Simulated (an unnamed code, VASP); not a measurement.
One calculation of YPdCl5, two programs

```
Y Pd Cl
1.0
     4.37184    0.00000    0.00000
     0.00000    4.37184    0.00000
     0.00000    0.00000    9.13802
Y Pd Cl
1 1 5
Direct
  0.00000 0.00000 0.50000
  0.50000 0.50000 0.00000
  0.50000 0.00000 0.68063
  0.00000 0.50000 0.68063
  0.50000 0.00000 0.31937
  0.00000 0.50000 0.31937
  0.00000 0.00000 0.00000
```

Alike in both runs: task relaxation of cell and atoms; functional PBE; k mesh 8 × 8 × 4; occupations gaussian, width 0.1 eV; collinear spin.

```csv
,VASP,unnamed code
version,VASP 6.6.1,unnamed code
potentials or method,"VASP PAW PBE potentials, release 64 (Y_sv, Pd, Cl)","scalar-relativistic, plane waves, PAW"
plane-wave cutoff (eV),600,420
valence electrons in the cell,56,64
```

|  | VASP | unnamed code | unnamed code less VASP |
| --- | --- | --- | --- |
| gap on the k mesh at the Fermi level, each at its own relaxed structure (eV) | none | none | - |
| net moment per atom (μB) | 0.18 | 0.18 | 0.000 |
| size of the moment on the site where the two differ most (μB) | 0.17 | 0.20 | +0.031 |
| relaxed volume (Å³/atom) | 25.39 | 25.54 | +0.151 |
| relaxed length of the cell vector where the two differ most in proportion (Å) | 9.413 | 9.453 | +0.0404 |

Site moments also hang on the region over which each program counts them. A gap of «none» marks a metal or a gap that the smearing closes. VASP's potentials hold 56 valence electrons a cell and the unnamed code's 64, so a difference there can come from the potentials and not from the codes.

Time and hardware:

|  | VASP | unnamed code |
| --- | --- | --- |
| wall time | not given | 204 s |
| run on | 4 cores (one MPI rank each) | 1 thread |
| processor | Intel Xeon 6975P-C (Granite Rapids) | Arm Neoverse V2 |
| launch command | `mpirun -np 4 vasp_std > vasp.out` | `dft run input.yaml --threads 1 --pin off --max-ram 2560MiB --backend cpu --events-out ev --progress --plain --runs-dir out` |

Each run was timed once on a shared host, so it is rough. The unnamed code's time covers its whole relaxation, of 5 steps. The unnamed code was a development build.
